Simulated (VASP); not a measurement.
Ni, 1 atom in the cell. Symmetry: Fm-3m, No. 225, cubic system. Conventional cell: a = 3.524 Å, b = 3.524 Å, c = 3.524 Å, α = 90.00°, β = 90.00°, γ = 90.00°. Within 3.3 Å of Ni (site symmetry m-3m) lie 12 Ni at 2.49 Å. 

* Program: VASP 6.6.1
* Task: single point
* Functional: PBE
* Potentials or basis: VASP PAW PBE potentials, release 64 (Ni)
* Cutoff: 600 eV
* k mesh: 11 × 11 × 11
* Occupations: fermi-dirac, width 0.05 eV
* Spin: collinear spin, ferromagnetic start
* Starting moments: [2.0] μB
* Dipole correction: no
* Further INCAR settings: ALGO = Normal; EDIFF = 1e-06; NBANDS = 15

Potentials or basis: VASP PAW PBE potentials, release 64 (Ni).

The run is started by

```console
$ cat potpaw_PBE.64/Ni/POTCAR > POTCAR
$ mpirun -np 1 vasp_std > vasp.out
```

Hardware: 1 thread of Intel Xeon 8481C, on a shared host.

**Question.** How long does it take, and how much memory?

**Answer.** It took 17 s on 1 thread of Intel Xeon 8481C, with other jobs on the host, peak memory 0.14 GiB. Counts: scf iterations 12, k points 56.
